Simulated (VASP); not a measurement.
# SbAu3S3 (Amm2) in VASP: single point with PBE

Aim: the single point of SbAu3S3 with PBE.

All numbers are computed with VASP 6.6.1; they aren't measurements. Logs are shortened: lines on timing, memory, paths and dates and some standing lists are left out, and cuts for length are marked.

## Step 1: The cell of the first run

Symmetry: Amm2, No. 38, orthorhombic system. Conventional cell: a = 5.374 Å, b = 6.839 Å, c = 8.716 Å, α = 90.00°, β = 90.00°, γ = 90.00°. Sb (site symmetry mm2) has 6 Au at 2.75 to 3.43 Å and 6 S at 2.81 to 3.72 Å within 3.8 Å. S (site symmetry m) has 1 S at 2.05 Å and 2 Au at 2.69 Å within 2.7 Å. Within 2.7 Å of S (site symmetry mm2) lie 2 S at 2.05 Å. Within 3.6 Å of Au (site symmetry mm2) lie 4 Au at 2.76 to 2.80 Å and 2 Sb at 3.43 Å. Au (site symmetry m) has 4 S at 2.69 to 3.49 Å and 2 Sb at 2.75 to 2.80 Å and 4 Au at 2.76 to 3.72 Å within 3.8 Å.

The cell was generated, and may not be a known phase.

## Step 2: Single point, PBE

INCAR

```
SYSTEM = SbAu3S3
ALGO = Normal ; EDIFF = 1E-6
ENCUT = 500 ; GGA = PE
GGA_COMPAT = .FALSE. ; ISIF = 2
ISMEAR = 0 ; LASPH = .TRUE.
LCHARG = .FALSE. ; LREAL = .FALSE.
LWAVE = .FALSE. ; NBANDS = 37
NELM = 120 ; PREC = Accurate
SIGMA = 0.15
```

KPOINTS

```
k-points
0
G
  2 3 3
  0 0 0
```

POSCAR

```
SbAu3S3
1.0
    5.3742753295      0.0000000000      0.0000000000
    0.0000000000      3.4194398649      4.3579252707
    0.0000000000     -3.4194398649      4.3579252707
Sb S Au
1 3 3
Direct
    0.0000000000      0.8808393551      0.8808393551
    0.5000000000      0.9147699940      0.4087178374
    0.5000000000      0.4087178374      0.9147699940
    0.5000000000      0.7872418100      0.7872418100
    0.0000000000      0.4142046470      0.4142046470
    0.0000000000      0.9196236145      0.3757122720
    0.0000000000      0.3757122720      0.9196236145
```

Potentials or basis: VASP PAW PBE potentials, release 64 (Sb, S, Au).

Launch:

```
$ cat potpaw_PBE.64/Sb/POTCAR potpaw_PBE.64/S/POTCAR potpaw_PBE.64/Au/POTCAR > POTCAR
$ mpirun -np 1 vasp_std > vasp.out
```

OUTCAR:

```text
SYSTEM = SbAu3S3
   EDIFF = 1E-6
   ENCUT = 500
   GGA = PE
   ISIF = 2
   ISMEAR = 0
   LASPH = .TRUE.
   LREAL = .FALSE.
   NELM = 120
   PREC = Accurate

 ion  position               nearest neighbor table
   1  0.000  0.881  0.881-   6 2.75   7 2.75   6 2.80   7 2.80   4 2.81   4 2.81   5 3.43   5 3.43

   2  0.500  0.915  0.409-   4 2.05   6 2.69   6 2.69
   3  0.500  0.409  0.915-   4 2.05   7 2.69   7 2.69
   4  0.500  0.787  0.787-   2 2.05   3 2.05   1 2.81   1 2.81
   5  0.000  0.414  0.414-   6 2.76   7 2.76   6 2.80   7 2.80   1 3.43   1 3.43
   6  0.000  0.920  0.376-   2 2.69   2 2.69   1 2.75   5 2.76   5 2.80   1 2.80   7 3.12
   7  0.000  0.376  0.920-   3 2.69   3 2.69   1 2.75   5 2.76   5 2.80   1 2.80   6 3.12

  LATTYP: Found a base centered orthorhombic cell.
 ALAT       =     6.8388797298
 B/A-ratio  =     1.2744558884
 C/A-ratio  =     0.7858414743

  Lattice vectors:

 A1 = (   0.0000000000,   3.4194398649,  -4.3579252707)
 A2 = (   0.0000000000,   3.4194398649,   4.3579252707)
 A3 = (   5.3742753295,   0.0000000000,   0.0000000000)

Analysis of symmetry for initial positions (statically):
=====================================================================
 Subroutine PRICEL returns:
 Original cell was already a primitive cell.

 Routine SETGRP: Setting up the symmetry group for a
 base centered orthorhombic supercell.

 Subroutine GETGRP returns: Found  4 space group operations
 (whereof  4 operations were pure point group operations)
 out of a pool of  8 trial point group operations.

The static configuration has the point symmetry C_2v.

Analysis of symmetry for dynamics (positions and initial velocities):
=====================================================================
 Subroutine PRICEL returns:
 Original cell was already a primitive cell.

 Routine SETGRP: Setting up the symmetry group for a
 base centered orthorhombic supercell.

 Subroutine GETGRP returns: Found  4 space group operations
 (whereof  4 operations were pure point group operations)
 out of a pool of  8 trial point group operations.

The dynamic configuration has the point symmetry C_2v.

 Subroutine INISYM returns: Found  4 space group operations
 (whereof  4 operations are pure point group operations),
 and found     1 'primitive' translations

----------------------------------------------------------------------------------------

                                     Primitive cell

  volume of cell :     160.1713
[... 87 lines left out ...]
   NFREE  =      0    steps in history (QN), initial steepest desc. (CG)
   ISIF   =      2    stress and relaxation
   ISYM   =      2    0-nonsym 1-usesym 2-fastsym
   POTIM  = 0.5000    time-step for ionic-motion
   TEBEG  =    0.0;   TEEND  =   0.0 temperature during run
   PSTRESS=    0.0 pullay stress
   NELECT =      56.0000    total number of electrons
   NUPDOWN=      -1.0000    fix difference up-down
   EMIN   =  10.00;   EMAX   =-10.00  energy-range for DOS
   EFERMI =   0.00;   METHOD = LEGACY
   ISMEAR =     0;   SIGMA  =   0.15  broadening in eV -4-tet -1-fermi 0-gaus
   EFERMI_NEDOS =   21; number of points for ismear=-14 and -15
   IALGO  =     38    algorithm
   IMIX   =      4    mixing-type and parameters
     AMIX     =   0.40;   BMIX     =  1.00
     AMIX_MAG =   1.60;   BMIX_MAG =  1.00
  volume/ion in A,a.u.               =      22.88       154.41
  Fermi-wavevector in a.u.,A,eV,Ry     =   1.153301  2.179423 18.097149  1.330103
  Thomas-Fermi vector in A             =   2.289946
   LORBIT       =      0    0 simple, 1 ext, 2 COOP (PROOUT), +10 PAW based schemes
   GGA     = PE    functional components
   LHFCALC =     F    Hartree Fock is set to
   AEXX    =    0.0000 exact exchange contribution
   IVDW    =     0    specifies the selected vdW correction
   LEPSILON=     F    determine dielectric tensor
   LRPA    =     F    only Hartree local field effects (RPA)
 non-spin polarized calculation
 Gauss-broadening in eV      SIGMA  =   0.15
  energy-cutoff  :      500.00
  volume of cell :      160.17
 maximum number of plane-waves:      4094
 NGX is ok and might be reduce to    40
   NGX = 19   NGY = 21   NGZ = 21

 number of electron      55.9999999 magnetization

 Free energy of the ion-electron system (eV)
  ---------------------------------------------------
  ext. energy  EPLUGINS =         0.00000000
  ---------------------------------------------------
  free energy    TOTEN  =       -25.61360863 eV

  energy without entropy =      -25.60745962  energy(sigma->0) =      -25.61053412

 E-fermi :   5.7902     XC(G=0):  -9.9634

 val. band max:        5.6807011747   @ k =   0.5000   0.0000   0.0000
 cond. band min:       5.9429376513   @ k =   0.0000  -0.3333   0.3333
 fundamental gap:      0.2622364766
 Fermi energy:         5.7901583332

 k-point     1 :       0.0000    0.0000    0.0000
  band No.  band energies     occupation
      1     -11.3123      2.00000
      2      -8.1140      2.00000
      3      -5.6006      2.00000
      4      -4.6336      2.00000
      5      -1.1239      2.00000
      6      -0.8731      2.00000
[... 309 lines left out ...]
     36      10.5453      0.00000
     37      11.6734      0.00000

------------------------ aborting loop because EDIFF is reached ----------------------------------------

  FORCE on cell =-STRESS in cart. coord.  units (eV):
  Direction    XX          YY          ZZ          XY          YZ          ZX
  --------------------------------------------------------------------------------------
  -------------------------------------------------------------------------------------
  Total       -0.4285580     -0.3137602     -0.2713966      0.0000000      0.0000000      0.0000000
  in kB       -4.2868223     -3.1385119     -2.7147528      0.0000000      0.0000000      0.0000000
  external PRESSURE =      -3.3800290 kB  Pullay stress =       0.0000000 kB

 VOLUME and BASIS-vectors are now :
 -----------------------------------------------------------------------------
  energy-cutoff  :      500.00
  volume of cell :      160.17
      direct lattice vectors                 reciprocal lattice vectors
     5.374275329  0.000000000  0.000000000     0.186071598  0.000000000  0.000000000
     0.000000000  3.419439865  4.357925271     0.000000000  0.146222779  0.114733496
     0.000000000 -3.419439865  4.357925271     0.000000000 -0.146222779  0.114733496

 POSITION                                       TOTAL-FORCE (eV/Angst)
 -----------------------------------------------------------------------------------
      0.00000      0.00000      7.67726         0.000000      0.000000     -0.033389
      2.68714      1.73041      5.76766         0.000000     -0.174238      0.130376
      2.68714     -1.73041      5.76766         0.000000      0.174238      0.130376
      2.68714      0.00000      6.86148         0.000000      0.000000     -0.155102
      0.00000      0.00000      3.61015         0.000000      0.000000     -0.010794
      0.00000      1.85987      5.64498         0.000000      0.002770     -0.030734
      0.00000     -1.85987      5.64498         0.000000     -0.002770     -0.030734
 -----------------------------------------------------------------------------------
    total drift:                                0.000000     -0.000000     -0.000617

  FREE ENERGIE OF THE ION-ELECTRON SYSTEM (eV)
  ---------------------------------------------------
  free  energy   TOTEN  =       -25.6136086321 eV

  energy  without entropy=      -25.6074596174  energy(sigma->0) =      -25.61053412
```

stdout:

```text
POSCAR found type information on POSCAR SbS Au
 POSCAR found :  3 types and       7 ions
 scaLAPACK will be used
 LDA part: xc-table for (Slater+PW92), standard interpolation
 POSCAR, INCAR and KPOINTS ok, starting setup
 FFT: planning ... GRIDC
 FFT: planning ... GRID_SOFT
 FFT: planning ... GRID
 WAVECAR not read
 entering main loop
```

It took 48 s on 1 thread of Intel Xeon 8481C, shared host; peak memory 0.26 GiB.

Results:

```
Free energy            : -25.6136 eV
Pressure               : -0.3 GPa
Largest force          : 0.218 eV/Å
Band gap on the k mesh : zero (bands 28 and 29 overlap by 1.74 eV)
```

Forces on the atoms (eV/Å):
```
Sb   0.000  0.000 -0.033
S    0.000 -0.174  0.130
S    0.000  0.174  0.130
S    0.000  0.000 -0.155
Au   0.000  0.000 -0.011
Au   0.000  0.003 -0.031
Au   0.000 -0.003 -0.031
```

Stress tensor (GPa, compression positive):
```
-0.43  0.00  0.00
 0.00 -0.31  0.00
 0.00  0.00 -0.27
```

Caveat: the k points lie up to 0.58 Å⁻¹ apart, too coarse for converged energies and pressures of a metal; spin-orbit coupling is left out, which moves the levels of the heavy elements.

The gap in the log of VASP goes by the Fermi energy; the results here count the filled bands.